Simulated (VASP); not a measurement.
# LiF (Fm-3m) in VASP: a series of runs, part 2 of 2

VASP 6.6.1.

### Step 3. Relaxation of volume and atoms at fixed shape, PBEsol

This run uses another cell than the first one, of 8.17 Å³/atom.

The input, INCAR:

```
SYSTEM = LiF
PREC = Accurate ; ENCUT = 750
EDIFF = 1E-7 ; ISMEAR = -1
SIGMA = 0.01 ; LREAL = .FALSE.
LASPH = .TRUE. ; NELM = 120
ALGO = Normal ; ISIF = 8
LWAVE = .FALSE. ; LCHARG = .FALSE.
GGA = PS ; IBRION = 2
NSW = 80 ; EDIFFG = -0.02
GGA_COMPAT = .FALSE. ; NELMIN = 4
```

The input, KPOINTS:

```
regular mesh
0
G
  10 10 10
  0 0 0
```

The input, POSCAR:

```
LiF
1.0
    0.0000000000      2.0140000000      2.0140000000
    2.0140000000      0.0000000000      2.0140000000
    2.0140000000      2.0140000000      0.0000000000
Li F
1 1
Direct
    0.0000000000      0.0000000000      0.0000000000
    0.5000000000      0.5000000000      0.5000000000
```

Potentials or basis: VASP PAW PBE potentials, release 64 (Li_sv, F).

Command:

```
$ cat potpaw_PBE.64/Li_sv/POTCAR potpaw_PBE.64/F/POTCAR > POTCAR
$ mpirun -np 1 vasp_std > vasp.out
```

OUTCAR:

```text
SYSTEM = LiF
   PREC = Accurate
   ENCUT = 750
   EDIFF = 1E-7
   ISMEAR = -1
   LREAL = .FALSE.
   LASPH = .TRUE.
   NELM = 120
   ISIF = 8
   GGA = PS
   IBRION = 2
   NSW = 80
   EDIFFG = -0.02
   NELMIN = 4

 ion  position               nearest neighbor table
   1  0.000  0.000  0.000-   2 2.01   2 2.01   2 2.01   2 2.01   2 2.01   2 2.01
   2  0.500  0.500  0.500-   1 2.01   1 2.01   1 2.01   1 2.01   1 2.01   1 2.01

  LATTYP: Found a face centered cubic cell.
 ALAT       =     4.0280000000

  Lattice vectors:

 A1 = (   0.0000000000,   2.0140000000,   2.0140000000)
 A2 = (   2.0140000000,   0.0000000000,   2.0140000000)
 A3 = (   2.0140000000,   2.0140000000,   0.0000000000)

Analysis of symmetry for initial positions (statically):
=====================================================================
 Subroutine PRICEL returns:
 Original cell was already a primitive cell.

 Routine SETGRP: Setting up the symmetry group for a
 face centered cubic supercell.

 Subroutine GETGRP returns: Found 48 space group operations
 (whereof 48 operations were pure point group operations)
 out of a pool of 48 trial point group operations.

The static configuration has the point symmetry O_h .

Analysis of symmetry for dynamics (positions and initial velocities):
=====================================================================
 Subroutine PRICEL returns:
 Original cell was already a primitive cell.

 Routine SETGRP: Setting up the symmetry group for a
 face centered cubic supercell.

 Subroutine GETGRP returns: Found 48 space group operations
 (whereof 48 operations were pure point group operations)
 out of a pool of 48 trial point group operations.

The dynamic configuration has the point symmetry O_h .

 Subroutine INISYM returns: Found 48 space group operations
 (whereof 48 operations are pure point group operations),
 and found     1 'primitive' translations

[... 128 lines left out ...]
  volume of cell :       16.34
 maximum number of plane-waves:       778
 NGX is ok and might be reduce to    28

--------------------------------------- Ionic step        1  -------------------------------------------

 number of electron      10.0000002 magnetization

 Free energy of the ion-electron system (eV)
  ---------------------------------------------------
  ext. energy  EPLUGINS =         0.00000000
  ---------------------------------------------------
  free energy    TOTEN  =        -9.85690199 eV

  energy without entropy =       -9.85690199  energy(sigma->0) =       -9.85690199

------------------------ aborting loop because EDIFF is reached ----------------------------------------

  FORCE on cell =-STRESS in cart. coord.  units (eV):
  Direction    XX          YY          ZZ          XY          YZ          ZX
  --------------------------------------------------------------------------------------
  -------------------------------------------------------------------------------------
  Total       -0.1522053     -0.1522053     -0.1522053     -0.0000000      0.0000000     -0.0000000
  in kB      -14.9256059    -14.9256059    -14.9256059     -0.0000000      0.0000000     -0.0000000
  external PRESSURE =     -14.9256059 kB  Pullay stress =       0.0000000 kB
[... 59 lines left out ...]
--------------------------------------- Ionic step        3  -------------------------------------------

 number of electron      10.0000004 magnetization

 Free energy of the ion-electron system (eV)
  ---------------------------------------------------
  ext. energy  EPLUGINS =         0.00000000
  ---------------------------------------------------
  free energy    TOTEN  =        -9.85844908 eV

  energy without entropy =       -9.85844908  energy(sigma->0) =       -9.85844908

 E-fermi :  -0.7241     XC(G=0): -10.3027

 val. band max:       -0.9968616374   @ k =   0.0000   0.0000   0.0000
 cond. band min:       8.0868974464   @ k =   0.0000   0.0000   0.0000
 fundamental gap:      9.0837590839
 Fermi energy:        -0.7241277304

 k-point     1 :       0.0000    0.0000    0.0000
  band No.  band energies     occupation
      1     -41.1465      2.00000
      2     -20.9142      2.00000
      3      -0.9969      2.00000
      4      -0.9969      2.00000
      5      -0.9969      2.00000
      6       8.0869      0.00000
      7      23.0924      0.00000
      8      23.0924      0.00000
      9      23.0924      0.00000
[... 265 lines left out ...]
 k-point    24 :       0.4000    0.3000    0.0000
  band No.  band energies     occupation
      1     -41.0753      2.00000
      2     -20.3551      2.00000
      3      -3.4214      2.00000
      4      -1.9099      2.00000
      5      -1.7921      2.00000
      6      12.0984      0.00000
      7      15.6662      0.00000
      8      17.6093      0.00000
      9      19.2298      0.00000

 [... further k-points ...]

------------------------ aborting loop because EDIFF is reached ----------------------------------------

  FORCE on cell =-STRESS in cart. coord.  units (eV):
  Direction    XX          YY          ZZ          XY          YZ          ZX
  --------------------------------------------------------------------------------------
  -------------------------------------------------------------------------------------
  Total       -0.0021710     -0.0021710     -0.0021710      0.0000000      0.0000000     -0.0000000
  in kB       -0.2171719     -0.2171719     -0.2171719      0.0000000      0.0000000     -0.0000000
  external PRESSURE =      -0.2171719 kB  Pullay stress =       0.0000000 kB
[... 17 lines left out ...]
  FREE ENERGIE OF THE ION-ELECTRON SYSTEM (eV)
  ---------------------------------------------------
  free  energy   TOTEN  =        -9.8584490829 eV

  energy  without entropy=       -9.8584490829  energy(sigma->0) =       -9.85844908

 reached required accuracy - stopping structural energy minimisation
```

OSZICAR:

```text
N       E                     dE             d eps       ncg     rms          rms(c)
DAV:   1     0.463858009292E+02    0.46386E+02   -0.71503E+03   846   0.151E+03
DAV:   2    -0.844903458366E+01   -0.54835E+02   -0.54258E+02   906   0.248E+02
DAV:   3    -0.102611917101E+02   -0.18122E+01   -0.18094E+01  1080   0.424E+01
DAV:   4    -0.102803621326E+02   -0.19170E-01   -0.19154E-01  1043   0.473E+00
[... 21 lines left out ...]
DAV:   2    -0.985866331636E+01    0.68705E-02   -0.39149E-02   861   0.166E+00    0.130E-01
DAV:   3    -0.985852272497E+01    0.14059E-03   -0.23411E-04  1084   0.202E-01    0.742E-02
DAV:   4    -0.985844860527E+01    0.74120E-04   -0.82721E-05  1264   0.991E-02    0.463E-03
DAV:   5    -0.985844902673E+01   -0.42146E-06   -0.34267E-06   867   0.226E-02    0.169E-03
DAV:   6    -0.985844908285E+01   -0.56123E-07   -0.24202E-07   946   0.501E-03
   3 F= -.98584491E+01 E0= -.98584491E+01  d E =-.154709E-02
```

Run time: 18 s. Hardware: 1 thread of Intel Xeon 8259CL, shared host; peak memory 0.15 GiB.

What came out:

```
Free energy                           : -9.8584 eV
Relaxed volume                        : 8.01 Å³/atom
Relaxed cell                          : a = 2.829 Å, b = 2.829 Å, c = 2.829 Å, α = 60.00°, β = 60.00°, γ = 60.00°
Space group after relaxing (to 0.1 Å) : Fm-3m (No. 225)
Energy gained by relaxing             : 0.8 meV/atom
Ionic steps                           : 3
Pressure after relaxing               : 0.0 GPa
Band gap on the k mesh                : 9.08 eV
```

Step by step:
| step | energy change (eV) | largest force (eV/Å) | pressure (GPa) | volume (Å³) |
| --- | --- | --- | --- | --- |
| 1 | 0.0000 | 0.0000 | -1.49 | 16.34 |
| 2 | -0.0012 | 0.0000 | -0.69 | 16.16 |
| 3 | -0.0015 | 0.0000 | -0.02 | 16.02 |

Final structure:
```
Li F
1.0
     0.00000    2.00068    2.00068
     2.00068    0.00000    2.00068
     2.00068    2.00068    0.00000
Li F
1 1
Direct
  0.00000 0.00000 0.00000
  0.50000 0.50000 0.50000
```

Caveat: the PAW data sets were made with another functional, which shifts forces and pressure a little. PBEsol gaps usually lie below the measured ones, often by a third to a half.
